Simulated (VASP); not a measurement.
# CoO (Fm-3m) in VASP: phonons with PBE+U

Aim: the phonons of CoO with PBE+U.

Everything below comes from runs of VASP 6.6.1. Logs are shortened: lines on timing, memory, paths and dates and some standing lists are left out, and cuts for length are marked.

## (1) The cell of the first run

The structure is cubic, space group Fm-3m (No. 225). The conventional cell has a = 4.260 Å, b = 4.260 Å, c = 4.260 Å, α = 90.00°, β = 90.00°, γ = 90.00°. Co (site symmetry m-3m) has 6 O at 2.13 Å within 2.8 Å. O (site symmetry m-3m) has 6 Co at 2.13 Å within 2.8 Å.

## (2) Phonons, PBE+U, collinear spin, antiferromagnetic start

The input, INCAR:

```
ALGO = Normal
EDIFF = 1E-8
ENCUT = 600
GGA = PE
GGA_COMPAT = False
IBRION = 6
ISIF = 2
ISMEAR = -1
ISPIN = 2
LASPH = True
LCHARG = False
LDAU = True
LDAUJ = 0 0
LDAUL = 2 -1
LDAUPRINT = 1
LDAUTYPE = 2
LDAUU = 4 0
LMAXMIX = 4
LORBIT = 11
LREAL = False
LWAVE = False
MAGMOM = 3 -3 0 0
NELM = 200
NFREE = 2
NSW = 1
POTIM = 0.015
PREC = Accurate
SIGMA = 0.1
```

The input, KPOINTS:

```
k-points
0
Gamma
  5 5 3
```

The input, POSCAR:

```
CoO
1.0
    2.3275269131      1.8187055038     -0.5905326066
   -1.7242575073      2.3983629105      0.5904162924
    1.1690633153     -0.1671265401      4.0930379530
Co O
2 2
Direct
    0.0000000000      0.0000000000      0.0000000000
    0.5000000000      0.5000000000      0.5000000000
    0.5000000000      0.5000000000      0.0000000000
    0.0000000000      0.0000000000      0.5000000000
```

Potentials or basis: VASP PAW PBE potentials, release 64 (Co, O).

Launch:

```sh
> cat potpaw_PBE.64/Co/POTCAR potpaw_PBE.64/O/POTCAR > POTCAR
> mpirun -np 1 vasp_std > vasp.out
```

OUTCAR:

```text
EDIFF = 1E-8
   ENCUT = 600
   GGA = PE
   IBRION = 6
   ISIF = 2
   ISMEAR = -1
   ISPIN = 2
   LASPH = True
   LORBIT = 11
   LREAL = False
   NELM = 200
   NFREE = 2
   NSW = 1
   POTIM = 0.015
   PREC = Accurate

 ion  position               nearest neighbor table
   1  0.000  0.000  0.000-   4 2.13   4 2.13   3 2.13   3 2.13   3 2.13   3 2.13   2 3.01   2 3.01
                             2 3.01   2 3.01   2 3.01   2 3.01   2 3.01   2 3.01
   2  0.500  0.500  0.500-   3 2.13   3 2.13   4 2.13   4 2.13   4 2.13   4 2.13   1 3.01   1 3.01
                             1 3.01   1 3.01   1 3.01   1 3.01   1 3.01   1 3.01
   3  0.500  0.500  0.000-   2 2.13   2 2.13   1 2.13   1 2.13   1 2.13   1 2.13
   4  0.000  0.000  0.500-   1 2.13   1 2.13   2 2.13   2 2.13   2 2.13   2 2.13

  LATTYP: Found a simple tetragonal cell.
 ALAT       =     3.0122748879
 C/A-ratio  =     1.4142135624

  Lattice vectors:

 A1 = (   2.3275269131,   1.8187055038,  -0.5905326066)
 A2 = (  -1.7242575073,   2.3983629105,   0.5904162924)
 A3 = (   1.1690633153,  -0.1671265401,   4.0930379530)

Analysis of symmetry for initial positions (statically):
=====================================================================
 Subroutine PRICEL returns following result:

  LATTYP: Found a face centered cubic cell.
 ALAT       =     4.2600000000
[... 12 lines left out ...]
 Subroutine GETGRP returns: Found 16 space group operations
 (whereof 16 operations were pure point group operations)
 out of a pool of 16 trial point group operations.

The static configuration has the point symmetry D_4h.

Analysis of symmetry for dynamics (positions and initial velocities):
=====================================================================
 Subroutine PRICEL returns following result:

  LATTYP: Found a face centered cubic cell.
 ALAT       =     4.2600000000
[... 12 lines left out ...]
 Subroutine GETGRP returns: Found 16 space group operations
 (whereof 16 operations were pure point group operations)
 out of a pool of 16 trial point group operations.

The dynamic configuration has the point symmetry D_4h.

Analysis of structural, dynamic, and magnetic symmetry:
=====================================================================
 Subroutine PRICEL returns following result:

  LATTYP: Found a face centered cubic cell.
 ALAT       =     4.2600000000
[... 12 lines left out ...]
 Subroutine GETGRP returns: Found 16 space group operations
 (whereof 16 operations were pure point group operations)
 out of a pool of 16 trial point group operations.

The overall configuration has the point symmetry D_4h.

 Subroutine INISYM returns: Found 16 space group operations
 (whereof 16 operations are pure point group operations),
 and found     2 'primitive' translations

----------------------------------------------------------------------------------------

                                     Primitive cell

  volume of cell :      19.3272

  direct lattice vectors                    reciprocal lattice vectors
    -0.886166361 -2.024970937 -2.046460819    -0.320930434 -0.191225532 -0.160460487
     1.441360553 -0.206265433 -2.636993426     0.192090993  0.209644115 -0.290622626
     1.724257507 -2.398362911 -0.590416292     0.254445675 -0.273526657  0.160473306

  length of vectors
     3.012274888  3.012274888  3.012274888     0.406584697  0.406584697  0.406584697

  position of ions in fractional coordinates (direct lattice)
     0.000000000  0.000000000  0.000000000
     0.500000000  0.500000000  0.500000000

  ion indices of the primitive-cell ions
[... 321 lines left out ...]
 occupancies and eigenvectors

  o =  0.0365  v =  0.9229 -0.2723  0.0000 -0.0390  0.2696  0.0000  0.0000  0.0000  0.0000  0.0000      0.0000  0.0000  0.0000  0.0000  0.0000  0.0000  0.0000  0.0000  0.0000  0.0000
  o =  0.1062  v = -0.0183 -0.0651  0.8856  0.4552  0.0629  0.0000  0.0000  0.0000  0.0000  0.0000      0.0000  0.0000  0.0000  0.0000  0.0000  0.0000  0.0000  0.0000  0.0000  0.0000
  o =  0.1462  v = -0.2697  0.0375  0.0665 -0.2623  0.9234  0.0000  0.0000  0.0000  0.0000  0.0000      0.0000  0.0000  0.0000  0.0000  0.0000  0.0000  0.0000  0.0000  0.0000  0.0000
  o =  0.9637  v =  0.2632  0.9503 -0.0054  0.1458  0.0800  0.0000  0.0000  0.0000  0.0000  0.0000      0.0000  0.0000  0.0000  0.0000  0.0000  0.0000  0.0000  0.0000  0.0000  0.0000
  o =  0.9637  v = -0.0774 -0.1310 -0.4597  0.8374  0.2537  0.0000  0.0000  0.0000  0.0000  0.0000      0.0000  0.0000  0.0000  0.0000  0.0000  0.0000  0.0000  0.0000  0.0000  0.0000
  o =  0.9697  v =  0.0000  0.0000  0.0000  0.0000  0.0000  0.0853  0.1596  0.4609 -0.8314 -0.2521      0.0000  0.0000  0.0000  0.0000  0.0000  0.0000  0.0000  0.0000  0.0000  0.0000
  o =  0.9697  v =  0.0000  0.0000  0.0000  0.0000  0.0000 -0.2596 -0.9462  0.0193 -0.1711 -0.0874      0.0000  0.0000  0.0000  0.0000  0.0000  0.0000  0.0000  0.0000  0.0000  0.0000
  o =  0.9725  v =  0.0000  0.0000  0.0000  0.0000  0.0000  0.9232 -0.2711  0.0001 -0.0390  0.2696      0.0000  0.0000  0.0000  0.0000  0.0000  0.0000  0.0000  0.0000  0.0000  0.0000
  o =  1.0143  v =  0.0000  0.0000  0.0000  0.0000  0.0000  0.0186  0.0653 -0.8848 -0.4566 -0.0639      0.0000  0.0000  0.0000  0.0000  0.0000  0.0000  0.0000  0.0000  0.0000  0.0000
  o =  1.0164  v =  0.0000  0.0000  0.0000  0.0000  0.0000 -0.2696  0.0377  0.0665 -0.2635  0.9231      0.0000  0.0000  0.0000  0.0000  0.0000  0.0000  0.0000  0.0000  0.0000  0.0000

--------------------------------------- Ionic step        5  -------------------------------------------

 number of electron      30.0000001 magnetization       0.0000131

 Free energy of the ion-electron system (eV)
  ---------------------------------------------------
  ext. energy  EPLUGINS =         0.00000000
  ---------------------------------------------------
  free energy    TOTEN  =       -23.50451562 eV

  energy without entropy =      -23.50288882  energy(sigma->0) =      -23.50370222

 E-fermi :   7.6734     XC(G=0): -12.3430

 val. band max:        7.1027515954   @ k =   0.0000   0.4000   0.3333
 cond. band min:       8.0778621312   @ k =   0.0000  -0.0000   0.3333
 fundamental gap:      0.9751105358
 Fermi energy:         7.6734105078

 spin component 1

 k-point     1 :       0.0000    0.0000    0.0000
  band No.  band energies     occupation
      1     -11.7902      1.00000
      2     -10.4947      1.00000
      3       1.3636      1.00000
      4       1.6511      1.00000
      5       2.0846      1.00000
      6       3.3030      1.00000
[... 505 lines left out ...]
      6       1.2514      1.00000
[... 11 lines left out ...]
     18      11.9013      0.00000
     19      13.1205      0.00000

 [... further k-points ...]

 spin component 2

 k-point     1 :       0.0000    0.0000    0.0000
  band No.  band energies     occupation
      1     -11.7902      1.00000
      2     -10.4947      1.00000
      3       1.3644      1.00000
      4       1.6511      1.00000
      5       2.0864      1.00000
      6       3.3020      1.00000
[... 505 lines left out ...]
      6       1.2516      1.00000
[... 11 lines left out ...]
     18      11.9021      0.00000
     19      13.1206      0.00000

 [... further k-points ...]

------------------------ aborting loop because EDIFF is reached ----------------------------------------

  FORCE on cell =-STRESS in cart. coord.  units (eV):
  Direction    XX          YY          ZZ          XY          YZ          ZX
  --------------------------------------------------------------------------------------
  -------------------------------------------------------------------------------------
  Total        0.3023044      0.0579028      2.9814554     -0.0358897     -0.1189334      0.8427821
  in kB       12.5301503      2.4000018    123.5776976     -1.4875857     -4.9296437     34.9322904
  external PRESSURE =      46.1692832 kB  Pullay stress =       0.0000000 kB
[... 19 lines left out ...]
  FREE ENERGIE OF THE ION-ELECTRON SYSTEM (eV)
  ---------------------------------------------------
  free  energy   TOTEN  =       -23.5045156177 eV

  energy  without entropy=      -23.5028888205  energy(sigma->0) =      -23.50370222

 INTERNAL STRAIN TENSORS FROM DISPLACED ATOMS
 ============================================

 INTERNAL STRAIN TENSOR FOR ION    1 for displacements in x,y,z  (eV/Angst):
          X           Y           Z          XY          YZ          ZX
  --------------------------------------------------------------------------------
  x     0.00000     0.00000     0.00000     0.00000     0.00000     0.00000
  y     0.00000     0.00000     0.00000     0.00000     0.00000     0.00000
  z     0.00000     0.00000     0.00000     0.00000     0.00000     0.00000

 INTERNAL STRAIN TENSOR FOR ION    4 for displacements in x,y,z  (eV/Angst):
          X           Y           Z          XY          YZ          ZX
  --------------------------------------------------------------------------------
  x     0.00000     0.00000     0.00000     0.00000     0.00000     0.00000
  y     0.00000     0.00000     0.00000     0.00000     0.00000     0.00000
  z     0.00000     0.00000     0.00000     0.00000     0.00000     0.00000

 Eigenvectors and eigenvalues of the dynamical matrix
 ----------------------------------------------------

   1 f  =   13.696103 THz    86.055155 2PiTHz  456.852829 cm-1    56.642506 meV
             X         Y         Z           dx          dy          dz
      0.000000  0.000000  0.000000    -0.057135    0.008168   -0.200038
      0.886166  2.024971  2.046461     0.057135   -0.008168    0.200038
      0.301635  2.108534 -0.000058    -0.185448    0.026511   -0.649276
      0.584532 -0.083563  2.046519     0.185448   -0.026511    0.649276
[... 71 lines left out ...]
  12 f/i=    0.001841 THz     0.011567 2PiTHz    0.061409 cm-1     0.007614 meV
             X         Y         Z           dx          dy          dz
      0.000000  0.000000  0.000000    -0.172105    0.024604   -0.602561
      0.886166  2.024971  2.046461    -0.172105    0.024604   -0.602561
      0.301635  2.108534 -0.000058    -0.089640    0.012815   -0.313840
      0.584532 -0.083563  2.046519    -0.089640    0.012815   -0.313840

 ELASTIC MODULI CONTR FROM IONIC RELAXATION (kBar)
 Direction    XX          YY          ZZ          XY          YZ          ZX
 --------------------------------------------------------------------------------
 XX           0.0000      0.0000      0.0000      0.0000      0.0000      0.0000
 YY           0.0000      0.0000      0.0000      0.0000      0.0000      0.0000
 ZZ           0.0000      0.0000      0.0000      0.0000      0.0000      0.0000
 XY           0.0000      0.0000      0.0000      0.0000      0.0000      0.0000
 YZ           0.0000      0.0000      0.0000      0.0000      0.0000      0.0000
 ZX           0.0000      0.0000      0.0000      0.0000      0.0000      0.0000
 --------------------------------------------------------------------------------

 total charge

# of ion       s       p       d       tot
------------------------------------------
    1        0.304   0.370   7.135   7.808
    2        0.304   0.370   7.135   7.808
    3        1.547   3.470   0.000   5.017
    4        1.547   3.470   0.000   5.017
--------------------------------------------------
tot          3.701   7.679  14.269  25.649

 magnetization (x)

# of ion       s       p       d       tot
------------------------------------------
    1        0.025   0.022   2.724   2.770
    2       -0.025  -0.022  -2.724  -2.770
    3        0.009   0.098   0.000   0.106
    4       -0.009  -0.098   0.000  -0.106
--------------------------------------------------
tot          0.000   0.000   0.000   0.000
```

Wall time 5.5 min (1 thread of Oxide Virtual Turin-like, shared host); peak memory 0.21 GiB.

Results:

```yaml
Net_moment: 0.00 μB per cell
Site_moments: Co +2.77, -2.77; O +0.11, -0.11 μB
Valence_electrons_inside_the_program's_atomic_spheres: Co 7.81; O 5.02
Highest_phonon_frequency_at_Γ_LO-TO_splitting_left_out: 457 cm⁻¹
```

Phonon frequencies in cm⁻¹ (negative: imaginary):
```csv
q point,frequencies
"(0.000, 0.000, 0.000)",0 0 0 135 135 241 289 289 347 347 376 457
```

Eigenvalues of the final occupation matrices:
| site | spin | trace | eigenvalues |
| --- | --- | --- | --- |
| site 1 d | 1 | 4.94 | 0.97 0.97 0.97 1.01 1.02 |
| site 1 d | 2 | 2.22 | 0.04 0.11 0.15 0.96 0.96 |
| site 2 d | 1 | 2.22 | 0.04 0.11 0.15 0.96 0.96 |
| site 2 d | 2 | 4.94 | 0.97 0.97 0.97 1.01 1.02 |

Caveat: the k points lie up to 0.49 Å⁻¹ apart; the cell stands under pressure or tension, which shifts response properties.
